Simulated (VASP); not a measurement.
A run of VASP 6.6.1 is set up as follows.

File INCAR:

```
PREC = Accurate
ENCUT = 500
EDIFF = 1E-6
ISMEAR = 0
SIGMA = 0.1
LREAL = F
LASPH = T
NELM = 120
ALGO = Normal
ISIF = 2
LWAVE = F
LCHARG = F
GGA = PE
NBANDS = 12
GGA_COMPAT = F
```

File KPOINTS:

```
Automatic mesh
0
Gamma
  8 8 8
```

Contents of POSCAR:

```
Au
1.0
    0.0000000000      2.0828567341      2.0828567341
    2.0828567341      0.0000000000      2.0828567341
    2.0828567341      2.0828567341      0.0000000000
Au
1
Direct
    0.0000000000      0.0000000000      0.0000000000
```

Potentials or basis: VASP PAW PBE potentials, release 64 (Au).

Launch:

```console
$ cat potpaw_PBE.64/Au/POTCAR > POTCAR
$ mpirun -np 1 vasp_std > vasp.out
```

Problem. What does it give for the pressure?

Solution. -0.3 GPa.

Problem. Predict the band gap on the k mesh.

Solution. Zero (an odd number of electrons rules out a gap without spin polarisation).

Caveat: spin-orbit coupling is left out, which moves the levels of the heavy elements.

The PBE single point behind this took 3.5 s (wall time) on one MPI rank of Intel Xeon 8481C. The host was shared, so the time is rough.
